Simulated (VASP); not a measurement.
A run of VASP 6.6.1:

INCAR

```
  PREC = Accurate
  ENCUT = 500
  EDIFF = 1E-6
  ISMEAR = 0
  SIGMA = 0.05
  LREAL = F
  LASPH = T
  NELM = 200
  ALGO = Normal
  ISIF = 2
  LWAVE = F
  LCHARG = F
  GGA = PS
  NBANDS = 15
  GGA_COMPAT = F
  LMAXMIX = 6
```

KPOINTS

```
Automatic mesh
0
Gamma
  10 10 10
```

File POSCAR:

```
LaAs
1.0
    0.0000000000      3.0624999861      3.0624999861
    3.0624999861      0.0000000000      3.0624999861
    3.0624999861      3.0624999861      0.0000000000
La As
1 1
Direct
    0.5000000000      0.5000000000      0.5000000000
    0.0000000000      0.0000000000      0.0000000000
```

Potentials or basis: VASP PAW PBE potentials, release 64 (La, As).

Launch:

```console
$ cat potpaw_PBE.64/La/POTCAR potpaw_PBE.64/As/POTCAR > POTCAR
$ mpirun -np 1 vasp_std > vasp.out
```

Hardware: 1 thread of Intel Xeon 8481C, with other jobs on the host.

Question: How long does it take, and how much memory?

Answer: Wall time 28 s on 1 thread of Intel Xeon 8481C, with other jobs on the host, peak memory 0.21 GiB. Counts: scf iterations 15, k points 47.
